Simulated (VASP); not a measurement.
Write the native input for VASP 6.6.1 that does the following.

| Quantity | Value |
| --- | --- |
| Task | single point |
| Functional | PBE |
| Potentials or basis | VASP PAW PBE potentials, release 64 (Ga_d, As) |
| Cutoff | 500 eV |
| k mesh | 3 × 3 × 3 |
| Occupations | gaussian, width 0.2 eV |
| Spin | no spin polarisation |
| Dipole correction | no |
| Further INCAR settings | ALGO = Normal; EDIFF = 1e-06; NBANDS = 58 |

The structure of Ga7As lies in POSCAR:

```
Ga7As
1.0
    5.9071525559      0.0000000000      0.0000000000
    0.0000000000      5.9071525559      0.0000000000
    0.0000000000      0.0000000000      5.9071525559
Ga As
7 1
Direct
    0.2397065491      0.2397065491      0.2397065491
    0.0000000000      0.5000000000      0.5000000000
    0.5000000000      0.5000000000      0.0000000000
    0.5000000000      0.0000000000      0.5000000000
    0.7602934509      0.2397065491      0.7602934509
    0.7602934509      0.7602934509      0.2397065491
    0.2397065491      0.7602934509      0.7602934509
    0.0000000000      0.0000000000      0.0000000000
```

The cell was generated, and may not be a known phase.

One way to write it, as run:

INCAR

```
SYSTEM = Ga7As
ALGO = Normal
EDIFF = 1E-6
ENCUT = 500
GGA = PE
GGA_COMPAT = .FALSE.
ISIF = 2
ISMEAR = 0
LASPH = .TRUE.
LCHARG = .FALSE.
LREAL = .FALSE.
LWAVE = .FALSE.
NBANDS = 58
NELM = 120
PREC = Accurate
SIGMA = 0.2
```

KPOINTS

```
k-points
0
G
  3 3 3
  0 0 0
```

Potentials or basis: VASP PAW PBE potentials, release 64 (Ga_d, As).

Launch:

```console
$ cat potpaw_PBE.64/Ga_d/POTCAR potpaw_PBE.64/As/POTCAR > POTCAR
$ mpirun -np 1 vasp_std > vasp.out
```

Results of the run:

```yaml
Pressure: 0.1 GPa
Largest_force: 0.084 eV/Å
Band_gap_on_the_k_mesh: zero (bands 48 and 49 overlap by 0.24 eV)
```

Caveat: semilocal functionals underestimate gaps, and a narrow one can read as zero.

Wall time 64 s on 1 thread of Intel Xeon 8481C, on a shared host, peak memory 0.31 GiB.
